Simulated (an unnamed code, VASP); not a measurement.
# One calculation of CuI, two programs

The input INCAR:

```
SYSTEM = CuI
ALGO = Normal
EDIFF = 1E-6
ENCUT = 520
GGA = PE
ISIF = 2
ISMEAR = -1
LASPH = .TRUE.
LCHARG = .FALSE.
LREAL = .FALSE.
LWAVE = .FALSE.
NBANDS = 16
NELM = 100
PREC = Accurate
SIGMA = 0.05
```

KPOINTS

```
k-points
0
G
  8 8 8
  0 0 0
```

File POSCAR:

```
CuI
1.0
    0.0000000000      3.0315000000      3.0315000000
    3.0315000000      0.0000000000      3.0315000000
    3.0315000000      3.0315000000      0.0000000000
I Cu
1 1
Direct
   -0.0046820000      0.0068710000      0.0036750000
    0.7620060000      0.7612780000      0.7376760000
```

input.yaml

```yaml
crystal:
  lattice:
    - [0.0, 3.0315, 3.0315]
    - [3.0315, 0.0, 3.0315]
    - [3.0315, 3.0315, 0.0]
  atoms:
    - { symbol: I, position: [-0.004682, 0.006871, 0.003675] }
    - { symbol: Cu, position: [0.762006, 0.761278, 0.737676] }
kpoints:
  mp_grid: { grid: [8, 8, 8] }
scf:
  occupations: { method: fermi_dirac, width: 0.05 }
hamiltonian:
  xc: pbe
  pseudopotentials: { kind: all_electron, lapw: { basis_error: 0.001 } }
output:
  forces: true
  stress: true
  eigenvalues: true
  populations: true
```

Change from the starting cell: atoms moved at random, drawn with an rms of 0.05 Å.

Alike in both runs: task single point; functional PBE; k mesh 8 × 8 × 8; occupations fermi-dirac, width 0.05 eV; no spin polarisation.

|  | VASP | unnamed code |
| --- | --- | --- |
| version | VASP 6.6.1 | unnamed code |
| potentials or method | VASP PAW PBE potentials, release 64 (I, Cu), cutoff 520 eV | all-electron LAPW, scalar-relativistic |

The unnamed code gave:

* gap on the k mesh at the Fermi level (eV): 1.11
* least direct gap on the mesh (eV): 1.11
* pressure (GPa): 0.4
* traceless stress, the component that is largest in VASP (GPa): 0.60
* rms of the force components (eV/Å): 0.104

Q: What did VASP give for the same quantities?

A: gap on the k mesh at the Fermi level (eV): 1.13; least direct gap on the mesh (eV): 1.13; pressure (GPa): 0.5; traceless stress, the component that is largest in VASP (GPa): 0.61; rms of the force components (eV/Å): 0.105.

Atom by atom the forces differ by 0.000 eV/Å (rms over components). The unnamed code ran all-electron here, and VASP with PAW potentials.

Spin-orbit coupling is off throughout.

Cost of the runs:

|  | VASP | unnamed code |
| --- | --- | --- |
| wall time | not given | 166 s |
| run on | 1 core | 1 thread |
| processor | AMD EPYC 9R45 (Zen 5) | Arm Neoverse V1 |
| launch command | `mpirun -np 1 vasp_std > vasp.out` | `dft run input.yaml --threads 1 --pin off --max-ram 2560MiB --backend cpu --events-out ev --progress --plain --runs-dir out` |

Each run was timed once on a shared host, so it is rough. A time includes anything else that the run computed. The unnamed code was a development build.
